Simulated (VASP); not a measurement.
# TiO2 (P2_1/c) in VASP: notebook

TiO2 is run at these levels: r2SCAN, LDA+U; tasks: single point.

Program: VASP 6.6.1. These are calculated values, not measurements. Logs are shortened: lines on timing, memory, paths and dates and some standing lists are left out, and cuts for length are marked.

## (1) The cell of the first run

It takes space group P2_1/c (No. 14, monoclinic). The conventional cell has a = 4.813 Å, b = 4.872 Å, c = 5.041 Å, α = 90.00°, β = 99.86°, γ = 90.00°. Ti (site symmetry 1) has 7 O at 1.88 to 2.20 Å within 2.5 Å. Within 2.5 Å of O (site symmetry 1) lie 3 Ti at 1.88 to 2.03 Å and 2 O at 2.41 to 2.43 Å. Within 2.8 Å of O (site symmetry 1) lie 4 Ti at 2.00 to 2.20 Å and 8 O at 2.41 to 2.80 Å.

## (2) Single point, r2SCAN

POSCAR

```
TiO2
1.0
    4.8126997814      0.0000000000      0.0000000000
    0.0000000000      4.8718844600      0.0000000000
   -0.8628854487      0.0000000000      4.9665942755
Ti O
4 8
Direct
    0.2774352600      0.0528083600      0.2131482700
    0.7225647400      0.5528083600      0.2868517300
    0.7225647400      0.9471916400      0.7868517300
    0.2774352600      0.4471916400      0.7131482700
    0.0638382200      0.1769655200      0.8515567400
    0.9361617800      0.6769655200      0.6484432600
    0.9361617800      0.8230344800      0.1484432600
    0.0638382200      0.3230344800      0.3515567400
    0.4453609900      0.7576317400      0.4667718600
    0.5546390100      0.2576317400      0.0332281400
    0.5546390100      0.2423682600      0.5332281400
    0.4453609900      0.7423682600      0.9667718600
```

INCAR.step1

```
SYSTEM = TiO2
ALGO = Normal
EDIFF = 1E-5
ENCUT = 660
GGA = PE
GGA_COMPAT = .FALSE.
ISMEAR = 0
KPAR = 4
LASPH = .TRUE.
LCHARG = .FALSE.
LREAL = .FALSE.
LWAVE = .TRUE.
NBANDS = 60
NELM = 120
PREC = Accurate
SIGMA = 0.01
```

INCAR.step2

```
SYSTEM = TiO2
ALGO = Normal
EDIFF = 1E-6
ENCUT = 660
GGA_COMPAT = .FALSE.
ISIF = 2
ISMEAR = 0
ISTART = 1
KPAR = 4
LASPH = .TRUE.
LCHARG = .FALSE.
LMIXTAU = .TRUE.
LREAL = .FALSE.
LWAVE = .FALSE.
METAGGA = R2SCAN
NBANDS = 60
NELM = 120
PREC = Accurate
SIGMA = 0.01
```

KPOINTS

```
k-points
0
G
  6 6 6
  0 0 0
```

Potentials or basis: VASP PAW PBE potentials, release 64 (Ti_sv, O).

Launch:

```console
cat potpaw_PBE.64/Ti_sv/POTCAR potpaw_PBE.64/O/POTCAR > POTCAR
cp INCAR.step1 INCAR
mpirun -np 4 vasp_std > vasp.out
cp INCAR.step2 INCAR
mpirun -np 4 vasp_std > vasp.out
```

OUTCAR:

```text
SYSTEM = TiO2
   EDIFF = 1E-6
   ENCUT = 660
   ISIF = 2
   ISMEAR = 0
   ISTART = 1
   LASPH = .TRUE.
   LREAL = .FALSE.
   METAGGA = R2SCAN
   NELM = 120
   PREC = Accurate

 ion  position               nearest neighbor table
   1  0.277  0.053  0.213-   8 1.88   7 1.97   9 2.00  10 2.00   5 2.03  11 2.12  12 2.20
   2  0.723  0.553  0.287-   7 1.88   8 1.97  10 2.00   9 2.00   6 2.03  12 2.12  11 2.20
   3  0.723  0.947  0.787-   6 1.88   5 1.97  11 2.00  12 2.00   7 2.03   9 2.12  10 2.20
   4  0.277  0.447  0.713-   5 1.88   6 1.97  12 2.00  11 2.00   8 2.03  10 2.12   9 2.20
   5  0.064  0.177  0.852-   4 1.88   3 1.97   1 2.03
   6  0.936  0.677  0.648-   3 1.88   4 1.97   2 2.03
   7  0.936  0.823  0.148-   2 1.88   1 1.97   3 2.03
   8  0.064  0.323  0.352-   1 1.88   2 1.97   4 2.03
   9  0.445  0.758  0.467-   1 2.00   2 2.00   3 2.12   4 2.20
  10  0.555  0.258  0.033-   2 2.00   1 2.00   4 2.12   3 2.20
  11  0.555  0.242  0.533-   3 2.00   4 2.00   1 2.12   2 2.20
  12  0.445  0.742  0.967-   4 2.00   3 2.00   2 2.12   1 2.20

  LATTYP: Found a simple monoclinic cell.
 ALAT       =     4.8126997814
 B/A-ratio  =     1.0122976045
 C/A-ratio  =     1.0474359860
 COS(beta)  =    -0.1711736391

  Lattice vectors:

 A1 = (   4.8126997814,   0.0000000000,   0.0000000000)
 A2 = (   0.0000000000,   4.8718844600,   0.0000000000)
 A3 = (  -0.8628854487,   0.0000000000,   4.9665942755)

Analysis of symmetry for initial positions (statically):
=====================================================================
 Subroutine PRICEL returns:
 Original cell was already a primitive cell.

 Routine SETGRP: Setting up the symmetry group for a
 simple monoclinic supercell.

 Subroutine GETGRP returns: Found  4 space group operations
 (whereof  2 operations were pure point group operations)
 out of a pool of  4 trial point group operations.

The static configuration has the point symmetry S_2 .
 The point group associated with its full space group is C_2h.

Analysis of symmetry for dynamics (positions and initial velocities):
=====================================================================
 Subroutine PRICEL returns:
 Original cell was already a primitive cell.

 Routine SETGRP: Setting up the symmetry group for a
 simple monoclinic supercell.

 Subroutine GETGRP returns: Found  4 space group operations
 (whereof  2 operations were pure point group operations)
 out of a pool of  4 trial point group operations.

The dynamic configuration has the point symmetry S_2 .
 The point group associated with its full space group is C_2h.

 Subroutine INISYM returns: Found  4 space group operations
 (whereof  2 operations are pure point group operations),
 and found     1 'primitive' translations

----------------------------------------------------------------------------------------

                                     Primitive cell

  volume of cell :     116.4513

  direct lattice vectors                    reciprocal lattice vectors
     4.812699781  0.000000000  0.000000000     0.207783582  0.000000000  0.036099874
     0.000000000  4.871884460  0.000000000     0.000000000  0.205259383  0.000000000
    -0.862885449  0.000000000  4.966594276     0.000000000  0.000000000  0.201345217

  length of vectors
     4.812699781  4.871884460  5.040994941     0.210896225  0.205259383  0.201345217

  position of ions in fractional coordinates (direct lattice)
     0.277435260  0.052808360  0.213148270
     0.722564740  0.552808360  0.286851730
     0.722564740  0.947191640  0.786851730
     0.277435260  0.447191640  0.713148270
     0.063838220  0.176965520  0.851556740
     0.936161780  0.676965520  0.648443260
     0.936161780  0.823034480  0.148443260
     0.063838220  0.323034480  0.351556740
     0.445360990  0.757631740  0.466771860
     0.554639010  0.257631740  0.033228140
     0.554639010  0.242368260  0.533228140
     0.445360990  0.742368260  0.966771860

  ion indices of the primitive-cell ions
   primitive index   ion index
                 1           1
                 2           2
                 3           3
                 4           4
                 5           5
                 6           6
                 7           7
                 8           8
                 9           9
                10          10
                11          11
                12          12

----------------------------------------------------------------------------------------

 KPOINTS: k-points

Automatic generation of k-mesh.
 Grid dimensions read from file:
 generate k-points for:    6    6    6

 Generating k-lattice:

  Cartesian coordinates                     Fractional coordinates (reciprocal lattice)
     0.034630597  0.000000000  0.006016646     0.166666667  0.000000000  0.000000000
     0.000000000  0.034209897  0.000000000     0.000000000  0.166666667  0.000000000
     0.000000000  0.000000000  0.033557536     0.000000000  0.000000000  0.166666667

  Length of vectors
     0.035149371  0.034209897  0.033557536

  Shift w.r.t. Gamma in fractional coordinates (k-lattice)
     0.000000000  0.000000000  0.000000000

 Subroutine IBZKPT returns following result:
 ===========================================

 Found     80 irreducible k-points:

 Following reciprocal coordinates:
            Coordinates               Weight
  0.000000  0.000000  0.000000      1.000000
  0.166667  0.000000 -0.000000      2.000000
  0.333333  0.000000 -0.000000      2.000000
  0.500000  0.000000 -0.000000      1.000000
  0.000000  0.166667  0.000000      2.000000
  0.166667  0.166667 -0.000000      4.000000
[... 16 lines left out ...]
  0.000000  0.166667  0.166667      4.000000
  0.166667  0.166667  0.166667      4.000000
 [... further k-points ...]
   k-points           NKPTS =     80   k-points in BZ     NKDIM =     80   number of bands    NBANDS=     60
   number of dos      NEDOS =    301   number of ions     NIONS =     12
   total plane-waves  NPLWV =  70560
   dimension x,y,z NGX =    40 NGY =   42 NGZ =   42
   dimension x,y,z NGXF=    80 NGYF=   84 NGZF=   84
   ions per type =               4   8
   NGX,Y,Z   is equivalent  to a cutoff of  13.82, 14.33, 13.85 a.u.
   NGXF,Y,Z  is equivalent  to a cutoff of  27.63, 28.66, 27.70 a.u.
 SYSTEM =  TiO2
   PREC   = accura    normal or accurate (medium, high low for compatibility)
   ISTART =      1    job   : 0-new  1-cont  2-samecut
   ICHARG =      0    charge: 1-file 2-atom 10-const
   ISPIN  =      1    spin polarized calculation?
   LNONCOLLINEAR =      F non collinear calculations
   LSORBIT =      F    spin-orbit coupling
   LASPH  =      T    aspherical Exc in radial PAW
   ENCUT  =  660.0 eV  48.51 Ry    6.96 a.u.  10.08 10.21 10.56*2*pi/ulx,y,z
   NELM   =    120;   NELMIN=  2; NELMDL=  0     # of ELM steps
   EDIFF  = 0.1E-05   stopping-criterion for ELM
   LREAL  =      F    real-space projection
   EDIFFG = 0.1E-04   stopping-criterion for IOM
   NSW    =      0    number of steps for IOM
   IBRION =     -1    ionic relax: 0-MD 1-quasi-New 2-CG
   NFREE  =      0    steps in history (QN), initial steepest desc. (CG)
   ISIF   =      2    stress and relaxation
   ISYM   =      2    0-nonsym 1-usesym 2-fastsym
   POTIM  = 0.5000    time-step for ionic-motion
   TEBEG  =    0.0;   TEEND  =   0.0 temperature during run
   PSTRESS=    0.0 pullay stress
   NELECT =      96.0000    total number of electrons
   NUPDOWN=      -1.0000    fix difference up-down
   EMIN   =  10.00;   EMAX   =-10.00  energy-range for DOS
   EFERMI =   0.00;   METHOD = LEGACY
   ISMEAR =     0;   SIGMA  =   0.01  broadening in eV -4-tet -1-fermi 0-gaus
   EFERMI_NEDOS =   21; number of points for ismear=-14 and -15
   IALGO  =     38    algorithm
   IMIX   =      4    mixing-type and parameters
     AMIX     =   0.40;   BMIX     =  1.00
     AMIX_MAG =   1.60;   BMIX_MAG =  1.00
  volume/ion in A,a.u.               =       9.70        65.49
  Fermi-wavevector in a.u.,A,eV,Ry     =   1.535031  2.900788 32.059674  2.356320
  Thomas-Fermi vector in A             =   2.641876
   LORBIT       =      0    0 simple, 1 ext, 2 COOP (PROOUT), +10 PAW based schemes
   METAGGA = R2SCAN    functional components
   LHFCALC =     F    Hartree Fock is set to
   AEXX    =    0.0000 exact exchange contribution
   IVDW    =     0    specifies the selected vdW correction
   LEPSILON=     F    determine dielectric tensor
   LRPA    =     F    only Hartree local field effects (RPA)
 non-spin polarized calculation
 Gauss-broadening in eV      SIGMA  =   0.01
  energy-cutoff  :      660.00
  volume of cell :      116.45
 maximum number of plane-waves:      4510
   NGX = 21   NGY = 21   NGZ = 21

 number of electron      95.9999997 magnetization

 Free energy of the ion-electron system (eV)
  ---------------------------------------------------
  ext. energy  EPLUGINS =         0.00000000
  ---------------------------------------------------
  free energy    TOTEN  =      -139.26187586 eV

  energy without entropy =     -139.26187586  energy(sigma->0) =     -139.26187586

 E-fermi :   5.5283     XC(G=0): -12.6334

 val. band max:        5.3490705757   @ k =   0.0000   0.0000   0.0000
 cond. band min:       8.0289914004   @ k =   0.5000   0.0000  -0.0000
 fundamental gap:      2.6799208247
 Fermi energy:         5.5282869854

 k-point     1 :       0.0000    0.0000    0.0000
  band No.  band energies     occupation
      1     -53.5494      2.00000
      2     -53.5128      2.00000
      3     -53.5116      2.00000
      4     -53.5102      2.00000
      5     -28.9316      2.00000
      6     -28.9069      2.00000
[... 52 lines left out ...]
     59      10.2987      0.00000
     60      10.3151      0.00000

 k-point     2 :       0.1667    0.0000   -0.0000
  band No.  band energies     occupation
      1     -53.5472      2.00000
      2     -53.5150      2.00000
      3     -53.5135      2.00000
      4     -53.5083      2.00000
      5     -28.9152      2.00000
      6     -28.9052      2.00000
[... 52 lines left out ...]
     59      10.1592      0.00000
     60      10.2602      0.00000

 k-point     3 :       0.3333    0.0000   -0.0000
  band No.  band energies     occupation
      1     -53.5414      2.00000
      2     -53.5208      2.00000
      3     -53.5153      2.00000
      4     -53.5065      2.00000
      5     -28.9008      2.00000
      6     -28.8705      2.00000
[... 1312 lines left out ...]
     59      10.1544      0.00000
     60      10.2866      0.00000

 k-point    24 :       0.1667    0.1667    0.1667
  band No.  band energies     occupation
      1     -53.5417      2.00000
      2     -53.5195      2.00000
      3     -53.5148      2.00000
      4     -53.5080      2.00000
      5     -28.8885      2.00000
      6     -28.8738      2.00000
[... 52 lines left out ...]
     59      10.1420      0.00000
     60      10.3031      0.00000

 [... further k-points ...]

------------------------ aborting loop because EDIFF is reached ----------------------------------------

  FORCE on cell =-STRESS in cart. coord.  units (eV):
  Direction    XX          YY          ZZ          XY          YZ          ZX
  --------------------------------------------------------------------------------------
  -------------------------------------------------------------------------------------
  Total       -0.3100935     -0.2008849     -0.1855447      0.0000000      0.0000000     -0.0326763
  in kB       -4.2663735     -2.7638431     -2.5527874      0.0000000      0.0000000     -0.4495720
  external PRESSURE =      -3.1943347 kB  Pullay stress =       0.0000000 kB

 VOLUME and BASIS-vectors are now :
 -----------------------------------------------------------------------------
  energy-cutoff  :      660.00
  volume of cell :      116.45
      direct lattice vectors                 reciprocal lattice vectors
     4.812699781  0.000000000  0.000000000     0.207783582  0.000000000  0.036099874
     0.000000000  4.871884460  0.000000000     0.000000000  0.205259383  0.000000000
    -0.862885449  0.000000000  4.966594276     0.000000000  0.000000000  0.201345217

 POSITION                                       TOTAL-FORCE (eV/Angst)
 -----------------------------------------------------------------------------------
      1.15129      0.25728      1.05862        -0.044515      0.004823     -0.007641
      3.22997      2.69322      1.42468         0.044515      0.004823      0.007641
      2.79852      4.61461      3.90797         0.044515     -0.004823      0.007641
      0.71985      2.17867      3.54192        -0.044515     -0.004823     -0.007641
     -0.42756      0.86216      4.22934         0.023411      0.002919     -0.011939
      3.94593      3.29810      3.22055        -0.023411      0.002919      0.011939
      4.37738      4.00973      0.73726        -0.023411     -0.002919      0.011939
      0.00388      1.57379      1.74604         0.023411     -0.002919     -0.011939
      1.74062      3.69109      2.31827         0.003589      0.010272     -0.003348
      2.64064      1.25515      0.16503        -0.003589      0.010272      0.003348
      2.20920      1.18079      2.64833        -0.003589     -0.010272      0.003348
      1.30918      3.61673      4.80156         0.003589     -0.010272     -0.003348
 -----------------------------------------------------------------------------------
    total drift:                               -0.000000     -0.000000      0.000000

  FREE ENERGIE OF THE ION-ELECTRON SYSTEM (eV)
  ---------------------------------------------------
  free  energy   TOTEN  =      -139.2618758569 eV

  energy  without entropy=     -139.2618758569  energy(sigma->0) =     -139.26187586
```

Run time: 23 min. Hardware: 4 MPI ranks of Oxide Virtual Turin-like, shared host; peak memory 0.66 GiB.

Results:

```
Free energy            : -139.2619 eV
Pressure               : -0.3 GPa
Largest force          : 0.045 eV/Å
Band gap on the k mesh : 2.68 eV (least direct gap 2.74 eV)
```

Forces on the atoms (eV/Å):
```
Ti  -0.045  0.005 -0.008
Ti   0.045  0.005  0.008
Ti   0.045 -0.005  0.008
Ti  -0.045 -0.005 -0.008
O    0.023  0.003 -0.012
O   -0.023  0.003  0.012
O   -0.023 -0.003  0.012
O    0.023 -0.003 -0.012
O    0.004  0.010 -0.003
O   -0.004  0.010  0.003
O   -0.004 -0.010  0.003
O    0.004 -0.010 -0.003
```

Stress tensor (GPa, compression positive):
```
-0.43  0.00 -0.04
 0.00 -0.28  0.00
-0.04  0.00 -0.26
```

Caveat: the PAW data sets were made with another functional, which shifts forces and pressure a little. A k mesh can miss the band edges.

## (3) Single point, LDA+U

INCAR

```
SYSTEM = TiO2
  PREC = Accurate
  ENCUT = 600
  EDIFF = 1E-6
  ISMEAR = -1
  SIGMA = 0.05
  LREAL = .FALSE.
  LASPH = .TRUE.
  NELM = 200
  ALGO = Normal
  ISIF = 2
  LWAVE = .FALSE.
  LCHARG = .TRUE.
  LMAXMIX = 4
  LDAU = .TRUE.
  LDAUTYPE = 2
  LDAUL = 2 -1
  LDAUU = 5 0
  LDAUJ = 0 0
  LDAUPRINT = 1
  GGA = CA
  LVHAR = .TRUE.
  NBANDS = 60
  GGA_COMPAT = .FALSE.
  KPAR = 4
```

KPOINTS

```
Automatic mesh
0
G
  6 6 6
  0 0 0
```

POSCAR is that of step 2.

Potentials or basis: VASP PAW LDA potentials, release 64 (Ti_sv, O).

Launch:

```console
cat potpaw_LDA.64/Ti_sv/POTCAR potpaw_LDA.64/O/POTCAR > POTCAR
mpirun -np 4 vasp_std > vasp.out
```

Run time: 2.6 min. Hardware: 4 MPI ranks of Oxide Virtual Turin-like, shared host; peak memory 0.52 GiB.

The run converged. Its results:

```
Free energy            : -103.7257 eV
Pressure               : 1.7 GPa
Largest force          : 0.575 eV/Å
Band gap on the k mesh : 2.77 eV (least direct gap 2.85 eV)
```

Forces on the atoms (eV/Å):
```
Ti   0.088 -0.434 -0.367
Ti  -0.088 -0.434  0.367
Ti  -0.088  0.434  0.367
Ti   0.088  0.434 -0.367
O   -0.116 -0.204  0.159
O    0.116 -0.204 -0.159
O    0.116  0.204 -0.159
O   -0.116  0.204  0.159
O   -0.126 -0.067  0.234
O    0.126 -0.067 -0.234
O    0.126  0.067 -0.234
O   -0.126  0.067  0.234
```

Stress tensor (GPa, compression positive):
```
 2.16  0.00 -0.49
 0.00  2.37  0.00
-0.49  0.00  0.44
```

Levels at points of the mesh, in eV from the valence-band top:
```tsv
k point	band 46	band 47	band 48	band 49	band 50	band 51
(0.00, 0.00, 0.00)	-0.55	-0.07	0.00	2.92	3.07	3.51
(0.50, 0.00, 0.00)	-0.73	-0.53	-0.07	2.77	3.34	3.38
(0.00, 0.50, 0.00)	-0.91	-0.42	-0.42	3.37	3.37	3.64
(0.50, 0.50, 0.00)	-1.01	-0.76	-0.76	3.20	3.20	3.39
(0.00, 0.00, 0.50)	-1.10	-0.46	-0.46	3.25	3.25	3.27
(0.50, 0.00, 0.50)	-1.13	-0.65	-0.65	2.87	2.87	3.66
(0.00, 0.50, 0.50)	-1.14	-0.86	-0.86	3.18	3.18	3.30
(0.50, 0.50, 0.50)	-1.26	-0.98	-0.98	3.01	3.01	3.39
```

Eigenvalues of the final occupation matrices:
| site | spin | trace | eigenvalues |
| --- | --- | --- | --- |
| site 1 d | 1 | 0.81 | 0.08 0.11 0.16 0.22 0.23 |
| site 1 d | 2 | 0.81 | 0.08 0.11 0.16 0.22 0.23 |
| site 2 d | 1 | 0.81 | 0.08 0.11 0.16 0.22 0.23 |
| site 2 d | 2 | 0.81 | 0.08 0.11 0.16 0.22 0.23 |
| site 3 d | 1 | 0.81 | 0.08 0.11 0.16 0.22 0.23 |
| site 3 d | 2 | 0.81 | 0.08 0.11 0.16 0.22 0.23 |
| site 4 d | 1 | 0.81 | 0.08 0.11 0.16 0.22 0.23 |
| site 4 d | 2 | 0.81 | 0.08 0.11 0.16 0.22 0.23 |
